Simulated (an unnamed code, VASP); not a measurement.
**GeCl2: VASP beside the unnamed code**

File INCAR:

```
  PREC = Accurate
  ENCUT = 520
  EDIFF = 1E-6
  ISMEAR = 0
  SIGMA = 0.1
  LREAL = False
  LASPH = True
  NELM = 60
  ALGO = Normal
  ISIF = 2
  LWAVE = False
  LCHARG = False
  GGA = PE
  NBANDS = 52
```

File KPOINTS:

```
Automatic mesh
0
Gamma
  4 4 4
```

The input POSCAR:

```
GeCl2
1.0
    4.5514110700     -4.5514110700      0.0000000000
    4.5514110700      4.5514110700      0.0000000000
    0.0000000000      0.0000000000      4.5514110700
Ge Cl
3 6
Direct
    0.0000000000      0.0000000000      0.5000000000
    0.0000000000      0.5000000000      0.0000000000
    0.5000000000      0.0000000000      0.0000000000
    0.7707966700      0.7707966700      0.0000000000
    0.2707966700      0.7292033300      0.0000000000
    0.0000000000      0.5000000000      0.5000000000
    0.2292033300      0.2292033300      0.0000000000
    0.7292033300      0.2707966700      0.0000000000
    0.5000000000      0.0000000000      0.5000000000
```

Input for the unnamed code:

```yaml
crystal:
  lattice:
    - [4.55141107, -4.55141107, 0.0]
    - [4.55141107, 4.55141107, 0.0]
    - [0.0, 0.0, 4.55141107]
  atoms:
    - { symbol: Ge, position: [0.0, 0.0, 0.5] }
    - { symbol: Ge, position: [0.0, 0.5, 0.0] }
    - { symbol: Ge, position: [0.5, 0.0, 0.0] }
    - { symbol: Cl, position: [0.77079667, 0.77079667, 0.0] }
    - { symbol: Cl, position: [0.27079667, 0.72920333, 0.0] }
    - { symbol: Cl, position: [0.0, 0.5, 0.5] }
    - { symbol: Cl, position: [0.22920333, 0.22920333, 0.0] }
    - { symbol: Cl, position: [0.72920333, 0.27079667, 0.0] }
    - { symbol: Cl, position: [0.5, 0.0, 0.5] }
basis:
  ecutwfc: 420
kpoints:
  mp_grid: { grid: [4, 4, 4] }
hamiltonian:
  xc: pbe
scf:
  occupations: { method: gaussian, width: 0.1 }
  lower_state_search: "off"
output:
  forces: true
  stress: true
  eigenvalues: true
```

Alike in both runs: task single point; functional PBE; k mesh 4 × 4 × 4; occupations gaussian, width 0.1 eV; no spin polarisation.

|  | VASP | unnamed code |
| --- | --- | --- |
| version | VASP 6.6.1 | unnamed code |
| potentials or method | VASP PAW PBE potentials, release 64 (Ge_d, Cl) | scalar-relativistic, plane waves, PAW |
| plane-wave cutoff (eV) | 520 | 420 |
| valence electrons in the cell | 84 | 84 |

```csv
,VASP,unnamed code,unnamed code less VASP
gap on the k mesh at the Fermi level (eV),none,none,-
pressure (GPa),19.0,19.0,+0.05
"traceless stress, the component that is largest in VASP (GPa)",-0.84,-0.84,-0.004
rms of the force components (eV/Å),0.161,0.162,+0.0008
```

Atom by atom the forces differ by 0.002 eV/Å (rms over components). A gap of «none» marks a metal or a gap that the smearing closes.

Cost of the runs:

- unnamed code: 29 s of wall time on 1 thread of an Intel Xeon at 2.5 GHz (Skylake/Cascade Lake), started by `dft run input.yaml --threads 1 --pin off --max-ram 2560MiB --backend cpu --events-out ev --progress --plain --runs-dir out`.

Each time is that of a single run on a shared host, so it is rough. A time includes anything else that the run computed. The unnamed code was a development build.
